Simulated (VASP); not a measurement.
# CdI (Fm-3m) in VASP: notebook

The runs below take CdI through single point, relaxation of cell and atoms, with PBE.

All numbers are computed with VASP 6.6.1; they aren't measurements. Logs are shortened: lines on timing, memory, paths and dates and some standing lists are left out, and cuts for length are marked.

**1. The cell of the first run**

The structure is cubic, space group Fm-3m (No. 225). Conventional cell: a = 6.550 Å, b = 6.550 Å, c = 6.550 Å, α = 90.00°, β = 90.00°, γ = 90.00°. Cd (site symmetry m-3m) has 6 I at 3.27 Å within 4.3 Å. Within 4.3 Å of I (site symmetry m-3m) lie 6 Cd at 3.27 Å.

**2. Single point, PBE**

Contents of INCAR:

```
SYSTEM = CdI
PREC     = Accurate       ! precision mode
ENCUT    = 520            ! plane-wave cutoff, eV
EDIFF    = 1E-6           ! SCF threshold, eV
ISMEAR   = 0              ! smearing method
SIGMA    = 0.1            ! smearing width, eV
LREAL    = .FALSE.        ! projectors in reciprocal space
LASPH    = .TRUE.         ! aspherical terms in the spheres
NELM     = 60             ! most SCF steps
ALGO     = Normal         ! electronic algorithm
ISIF     = 2              ! what is computed and relaxed
LWAVE    = .FALSE.        ! write WAVECAR
LCHARG   = .FALSE.        ! write CHGCAR
GGA      = PE             ! functional
NBANDS   = 16             ! bands
```

Contents of KPOINTS:

```
Automatic mesh
0
G
  16 16 16
  0 0 0
```

Contents of POSCAR:

```
CdI
1.0
    0.0000000000      3.2749083134      3.2749083134
    3.2749083134      0.0000000000      3.2749083134
    3.2749083134      3.2749083134      0.0000000000
Cd I
1 1
Direct
    0.0000000000      0.0000000000      0.0000000000
    0.5000000000      0.5000000000      0.5000000000
```

Potentials or basis: VASP PAW PBE potentials, release 64 (Cd, I).

Launch:

```
$ cat potpaw_PBE.64/Cd/POTCAR potpaw_PBE.64/I/POTCAR > POTCAR
$ mpirun -np 1 vasp_std > vasp.out
```

OUTCAR:

```text
SYSTEM = CdI
   PREC = Accurate
   ENCUT = 520
   EDIFF = 1E-6
   ISMEAR = 0
   LREAL = .FALSE.
   LASPH = .TRUE.
   NELM = 60
   ISIF = 2
   GGA = PE

 ion  position               nearest neighbor table
   1  0.000  0.000  0.000-   2 3.27   2 3.27   2 3.27   2 3.27   2 3.27   2 3.27
   2  0.500  0.500  0.500-   1 3.27   1 3.27   1 3.27   1 3.27   1 3.27   1 3.27

  LATTYP: Found a face centered cubic cell.
 ALAT       =     6.5498166268

  Lattice vectors:

 A1 = (   0.0000000000,   3.2749083134,   3.2749083134)
 A2 = (   3.2749083134,   0.0000000000,   3.2749083134)
 A3 = (   3.2749083134,   3.2749083134,   0.0000000000)

Analysis of symmetry for initial positions (statically):
=====================================================================
 Subroutine PRICEL returns:
 Original cell was already a primitive cell.

 Routine SETGRP: Setting up the symmetry group for a
 face centered cubic supercell.

 Subroutine GETGRP returns: Found 48 space group operations
 (whereof 48 operations were pure point group operations)
 out of a pool of 48 trial point group operations.

The static configuration has the point symmetry O_h .

Analysis of symmetry for dynamics (positions and initial velocities):
=====================================================================
 Subroutine PRICEL returns:
 Original cell was already a primitive cell.

 Routine SETGRP: Setting up the symmetry group for a
 face centered cubic supercell.

 Subroutine GETGRP returns: Found 48 space group operations
 (whereof 48 operations were pure point group operations)
 out of a pool of 48 trial point group operations.

The dynamic configuration has the point symmetry O_h .

 Subroutine INISYM returns: Found 48 space group operations
 (whereof 48 operations are pure point group operations),
 and found     1 'primitive' translations

----------------------------------------------------------------------------------------

                                     Primitive cell

  volume of cell :      70.2469

  direct lattice vectors                    reciprocal lattice vectors
     0.000000000  3.274908313  3.274908313    -0.152676030  0.152676030  0.152676030
     3.274908313  0.000000000  3.274908313     0.152676030 -0.152676030  0.152676030
     3.274908313  3.274908313  0.000000000     0.152676030  0.152676030 -0.152676030

  length of vectors
     4.631419752  4.631419752  4.631419752     0.264442641  0.264442641  0.264442641

  position of ions in fractional coordinates (direct lattice)
     0.000000000  0.000000000  0.000000000
     0.500000000  0.500000000  0.500000000

  ion indices of the primitive-cell ions
   primitive index   ion index
                 1           1
                 2           2

----------------------------------------------------------------------------------------

 KPOINTS: Automatic mesh

Automatic generation of k-mesh.
 Grid dimensions read from file:
 generate k-points for:   16   16   16

 Generating k-lattice:

  Cartesian coordinates                     Fractional coordinates (reciprocal lattice)
    -0.009542252  0.009542252  0.009542252     0.062500000  0.000000000  0.000000000
     0.009542252 -0.009542252  0.009542252     0.000000000  0.062500000  0.000000000
     0.009542252  0.009542252 -0.009542252     0.000000000  0.000000000  0.062500000

  Length of vectors
     0.016527665  0.016527665  0.016527665

  Shift w.r.t. Gamma in fractional coordinates (k-lattice)
     0.000000000  0.000000000  0.000000000

 Subroutine IBZKPT returns following result:
 ===========================================

 Found    145 irreducible k-points:

 Following reciprocal coordinates:
            Coordinates               Weight
  0.000000  0.000000  0.000000      1.000000
  0.062500  0.000000  0.000000      8.000000
  0.125000  0.000000  0.000000      8.000000
  0.187500  0.000000  0.000000      8.000000
  0.250000  0.000000  0.000000      8.000000
  0.312500  0.000000  0.000000      8.000000
[... 16 lines left out ...]
 -0.125000  0.062500  0.000000     24.000000
 -0.062500  0.062500  0.000000     12.000000
 [... further k-points ...]
   k-points           NKPTS =    145   k-points in BZ     NKDIM =    145   number of bands    NBANDS=     16
   number of dos      NEDOS =    301   number of ions     NIONS =      2
   total plane-waves  NPLWV =  46656
   dimension x,y,z NGX =    36 NGY =   36 NGZ =   36
   dimension x,y,z NGXF=    72 NGYF=   72 NGZF=   72
   ions per type =               1   1
   NGX,Y,Z   is equivalent  to a cutoff of  12.92, 12.92, 12.92 a.u.
   NGXF,Y,Z  is equivalent  to a cutoff of  25.84, 25.84, 25.84 a.u.
 SYSTEM =  CdI
   PREC   = accura    normal or accurate (medium, high low for compatibility)
   ISTART =      0    job   : 0-new  1-cont  2-samecut
   ICHARG =      2    charge: 1-file 2-atom 10-const
   ISPIN  =      1    spin polarized calculation?
   LNONCOLLINEAR =      F non collinear calculations
   LSORBIT =      F    spin-orbit coupling
   LASPH  =      T    aspherical Exc in radial PAW
   ENCUT  =  520.0 eV  38.22 Ry    6.18 a.u.   8.61  8.61  8.61*2*pi/ulx,y,z
   NELM   =     60;   NELMIN=  2; NELMDL= -5     # of ELM steps
   EDIFF  = 0.1E-05   stopping-criterion for ELM
   LREAL  =      F    real-space projection
[... 7 lines left out ...]
   TEBEG  =    0.0;   TEEND  =   0.0 temperature during run
   PSTRESS=    0.0 pullay stress
   NELECT =      19.0000    total number of electrons
   NUPDOWN=      -1.0000    fix difference up-down
   EMIN   =  10.00;   EMAX   =-10.00  energy-range for DOS
   EFERMI =   0.00;   METHOD = LEGACY
   ISMEAR =     0;   SIGMA  =   0.10  broadening in eV -4-tet -1-fermi 0-gaus
   EFERMI_NEDOS =   21; number of points for ismear=-14 and -15
   IALGO  =     38    algorithm
   IMIX   =      4    mixing-type and parameters
     AMIX     =   0.40;   BMIX     =  1.00
     AMIX_MAG =   1.60;   BMIX_MAG =  1.00
  volume/ion in A,a.u.               =      35.12       237.02
  Fermi-wavevector in a.u.,A,eV,Ry     =   1.058726  2.000702 15.250779  1.120901
  Thomas-Fermi vector in A             =   2.194046
   LORBIT       =      0    0 simple, 1 ext, 2 COOP (PROOUT), +10 PAW based schemes
   GGA     = PE    functional components
   LHFCALC =     F    Hartree Fock is set to
   AEXX    =    0.0000 exact exchange contribution
   IVDW    =     0    specifies the selected vdW correction
   LEPSILON=     F    determine dielectric tensor
   LRPA    =     F    only Hartree local field effects (RPA)
 non-spin polarized calculation
 Gauss-broadening in eV      SIGMA  =   0.10
  energy-cutoff  :      520.00
  volume of cell :       70.25
 maximum number of plane-waves:      1924
   NGX = 17   NGY = 17   NGZ = 17

 number of electron      19.0000005 magnetization

 Free energy of the ion-electron system (eV)
  ---------------------------------------------------
  ext. energy  EPLUGINS =         0.00000000
  ---------------------------------------------------
  free energy    TOTEN  =        -2.64617890 eV

  energy without entropy =       -2.64140899  energy(sigma->0) =       -2.64379395

 E-fermi :   3.1474     XC(G=0):  -8.6858

 val. band max:        3.1339019904   @ k =   0.3750   0.1875   0.0000
 cond. band min:       3.1669522985   @ k =   0.2500   0.0000   0.0000
 fundamental gap:      0.0330503082
 Fermi energy:         3.1474091234

 k-point     1 :       0.0000    0.0000    0.0000
  band No.  band energies     occupation
      1     -10.5649      2.00000
      2      -5.4100      2.00000
      3      -5.4100      2.00000
      4      -5.3873      2.00000
      5      -5.3873      2.00000
      6      -5.3873      2.00000
[... 8 lines left out ...]
     15       9.1887      0.00000
     16       9.1887      0.00000

 k-point     2 :       0.0625    0.0000    0.0000
  band No.  band energies     occupation
      1     -10.5528      2.00000
      2      -5.4133      2.00000
      3      -5.4133      2.00000
      4      -5.3879      2.00000
      5      -5.3860      2.00000
      6      -5.3860      2.00000
[... 8 lines left out ...]
     15       9.2473      0.00000
     16       9.4165      0.00000

 k-point     3 :       0.1250    0.0000    0.0000
  band No.  band energies     occupation
      1     -10.5179      2.00000
      2      -5.4232      2.00000
      3      -5.4232      2.00000
      4      -5.3897      2.00000
      5      -5.3817      2.00000
      6      -5.3817      2.00000
[... 8 lines left out ...]
     15       9.4304      0.00000
     16       9.4507      0.00000

 k-point     4 :       0.1875    0.0000    0.0000
  band No.  band energies     occupation
      1     -10.4643      2.00000
      2      -5.4388      2.00000
      3      -5.4388      2.00000
      4      -5.3931      2.00000
      5      -5.3746      2.00000
      6      -5.3746      2.00000
[... 8 lines left out ...]
     15       9.7331      0.00000
     16       9.7331      0.00000

 k-point     5 :       0.2500    0.0000    0.0000
  band No.  band energies     occupation
      1     -10.3991      2.00000
      2      -5.4572      2.00000
      3      -5.4572      2.00000
      4      -5.3981      2.00000
      5      -5.3658      2.00000
      6      -5.3658      2.00000
[... 8 lines left out ...]
     15      10.1486      0.00000
     16      10.1486      0.00000

 k-point     6 :       0.3125    0.0000    0.0000
  band No.  band energies     occupation
      1     -10.3314      2.00000
      2      -5.4757      2.00000
      3      -5.4757      2.00000
      4      -5.4047      2.00000
      5      -5.3568      2.00000
      6      -5.3568      2.00000
[... 8 lines left out ...]
     15      10.6669      0.00000
     16      10.6669      0.00000
[... 267 lines left out ...]
 k-point    21 :      -0.2500    0.0625    0.0000
  band No.  band energies     occupation
      1     -10.3699      2.00000
      2      -5.4727      2.00000
      3      -5.4527      2.00000
      4      -5.3988      2.00000
      5      -5.3652      2.00000
      6      -5.3589      2.00000
[... 8 lines left out ...]
     15      10.0034      0.00000
     16      10.8448      0.00000

 k-point    22 :      -0.1875    0.0625    0.0000
  band No.  band energies     occupation
      1     -10.4354      2.00000
      2      -5.4549      2.00000
      3      -5.4361      2.00000
      4      -5.3940      2.00000
      5      -5.3736      2.00000
      6      -5.3679      2.00000
[... 8 lines left out ...]
     15       9.6629      0.00000
     16      10.3489      0.00000

 k-point    23 :      -0.1250    0.0625    0.0000
  band No.  band energies     occupation
      1     -10.4924      2.00000
      2      -5.4374      2.00000
      3      -5.4223      2.00000
      4      -5.3908      2.00000
      5      -5.3804      2.00000
      6      -5.3765      2.00000
[... 8 lines left out ...]
     15       9.7156      0.00000
     16       9.9488      0.00000

 k-point    24 :      -0.0625    0.0625    0.0000
  band No.  band energies     occupation
      1     -10.5332      2.00000
      2      -5.4230      2.00000
      3      -5.4141      2.00000
      4      -5.3889      2.00000
      5      -5.3845      2.00000
      6      -5.3829      2.00000
[... 8 lines left out ...]
     15       9.6242      0.00000
     16       9.6601      0.00000

 [... further k-points ...]

------------------------ aborting loop because EDIFF is reached ----------------------------------------

  FORCE on cell =-STRESS in cart. coord.  units (eV):
  Direction    XX          YY          ZZ          XY          YZ          ZX
  --------------------------------------------------------------------------------------
  -------------------------------------------------------------------------------------
  Total        0.0341387      0.0341387      0.0341387      0.0000000     -0.0000000      0.0000000
  in kB        0.7786293      0.7786293      0.7786293      0.0000000     -0.0000000      0.0000000
  external PRESSURE =       0.7786293 kB  Pullay stress =       0.0000000 kB

 VOLUME and BASIS-vectors are now :
 -----------------------------------------------------------------------------
  energy-cutoff  :      520.00
  volume of cell :       70.25
      direct lattice vectors                 reciprocal lattice vectors
     0.000000000  3.274908313  3.274908313    -0.152676030  0.152676030  0.152676030
     3.274908313  0.000000000  3.274908313     0.152676030 -0.152676030  0.152676030
     3.274908313  3.274908313  0.000000000     0.152676030  0.152676030 -0.152676030

 POSITION                                       TOTAL-FORCE (eV/Angst)
 -----------------------------------------------------------------------------------
      0.00000      0.00000      0.00000        -0.000000      0.000000      0.000000
      3.27491      3.27491      3.27491         0.000000     -0.000000     -0.000000
 -----------------------------------------------------------------------------------
    total drift:                                0.000000      0.000000      0.000000

  FREE ENERGIE OF THE ION-ELECTRON SYSTEM (eV)
  ---------------------------------------------------
  free  energy   TOTEN  =        -2.6461789037 eV

  energy  without entropy=       -2.6414089877  energy(sigma->0) =       -2.64379395
```

Wall time 57 s (1 thread of Intel Xeon 6975P-C (Granite Rapids), shared host); peak memory 0.32 GiB.

What came out:

| Quantity | Value |
| --- | --- |
| Free energy | -2.6462 eV |
| Pressure | 0.1 GPa |
| Band gap on the k mesh | zero (an odd number of electrons rules out a gap without spin polarisation) |

Caveat: spin-orbit coupling is left out, which moves the levels of the heavy elements; an odd number of electrons without spin polarisation forces a metal; a magnetic or distorted state may lie lower.

**3. Relaxation of cell and atoms, PBE**

This run uses another cell than the first one, of 33.70 Å³/atom.

Contents of INCAR:

```
ALGO = Normal
EDIFF = 1E-7
EDIFFG = -0.01
ENCUT = 600
GGA = PE
IBRION = 2
ISIF = 3
ISMEAR = 0
LASPH = T
LCHARG = F
LREAL = F
LWAVE = F
NELM = 100
NSW = 100
PREC = Accurate
SIGMA = 0.1
```

Contents of KPOINTS:

```
k-points
0
Gamma
  16 16 16
```

Contents of POSCAR:

```
CdI
1.0
    0.0000000000      3.2299009903      3.2299009903
    3.2299009903      0.0000000000      3.2299009903
    3.2299009903      3.2299009903      0.0000000000
Cd I
1 1
Direct
    0.0000000000      0.0000000000      0.0000000000
    0.5000000000      0.5000000000      0.5000000000
```

Potentials or basis: VASP PAW PBE potentials, release 64 (Cd, I).

Launch:

```
$ cat potpaw_PBE.64/Cd/POTCAR potpaw_PBE.64/I/POTCAR > POTCAR
$ mpirun -np 1 vasp_std > vasp.out
```

Wall time 2.1 min (1 thread of Intel Xeon 6975P-C (Granite Rapids), shared host); peak memory 0.34 GiB.

Results (log left out):

```
Free energy                           : -2.6452 eV
Relaxed volume                        : 35.23 Å³/atom
Relaxed cell                          : a = 4.636 Å, b = 4.636 Å, c = 4.636 Å, α = 60.00°, β = 60.00°, γ = 60.00°
Space group after relaxing (to 0.1 Å) : Fm-3m (No. 225)
Energy gained by relaxing             : 4.8 meV/atom
Ionic steps                           : 3
Pressure after relaxing               : 0.0 GPa
Band gap on the k mesh                : zero (an odd number of electrons rules out a gap without spin polarisation)
```

The path:
| step | energy change (eV) | largest force (eV/Å) | pressure (GPa) | volume (Å³) |
| --- | --- | --- | --- | --- |
| 1 | 0.0000 | 0.0000 | 1.08 | 67.39 |
| 2 | -0.0090 | 0.0000 | 0.25 | 69.62 |
| 3 | -0.0096 | 0.0000 | -0.02 | 70.46 |

Final structure:
```xyz
2
Lattice="0.0000 3.2782 3.2782 3.2782 0.0000 3.2782 3.2782 3.2782 0.0000" Properties=species:S:1:pos:R:3 pbc="T T T"
Cd    0.0000    0.0000    0.0000
I     3.2782    3.2782    3.2782
```

Levels at points of the mesh, in eV from the Fermi level:
```
           k point  band 8  band 9  band 10  band 11  band 12  band 13
(0.00, 0.00, 0.00)   -2.75   -2.75    -2.06     5.88     5.88     5.88
(0.50, 0.00, 0.00)   -2.53   -2.53     1.47     1.83     3.11     3.11
(0.50, 0.50, 0.00)   -3.56   -3.56    -2.09     3.61     6.04     6.36
```

Caveat: spin-orbit coupling is left out, which moves the levels of the heavy elements; an odd number of electrons without spin polarisation forces a metal; a magnetic or distorted state may lie lower.

The gap in the log of VASP goes by the Fermi energy; the results here count the filled bands.